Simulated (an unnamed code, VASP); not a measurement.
## CsIr4Cl: VASP beside the unnamed code

```
CELL_PARAMETERS angstrom
0.00000 4.24100 4.24100
4.24100 0.00000 4.24100
4.24100 4.24100 0.00000
ATOMIC_POSITIONS crystal
Cs 0.50000 0.50000 0.50000
Cl 0.00000 0.00000 0.00000
Ir 0.12700 0.12700 0.12700
Ir 0.61900 0.12700 0.12700
Ir 0.12700 0.12700 0.61900
Ir 0.12700 0.61900 0.12700
```

Alike in both runs: task single point; functional PBE; k mesh 7 × 7 × 7; no spin polarisation.

```csv
,VASP,unnamed code
version,VASP 6.6.1,unnamed code
potentials or method,"VASP PAW PBE potentials, release 64 (Cs_sv, Cl, Ir_sv_GW)",PAW plane waves
plane-wave cutoff (eV),560,420
occupations,"fermi-dirac, width 0.1 eV",fermi-dirac
valence electrons in the cell,84,84
```

|  | VASP | unnamed code | unnamed code less VASP |
| --- | --- | --- | --- |
| pressure (GPa) | 19.9 | 20.6 | +0.69 |
| rms of the force components (eV/Å) | 5.299 | 5.310 | +0.0105 |

Atom by atom the forces differ by 0.011 eV/Å (rms over components).

Spin-orbit coupling is off throughout.

How long it took:

- unnamed code: 109 s of wall time on 1 thread of an Arm Neoverse V1, started by `dft run input.yaml --threads 1 --pin off --max-ram 2560MiB --backend cpu --events-out ev --progress --plain --runs-dir out`.

Each run was timed once on a shared host, so it is rough. A time includes anything else that the run computed. The unnamed code was a development build. These times show the scale of the cost.
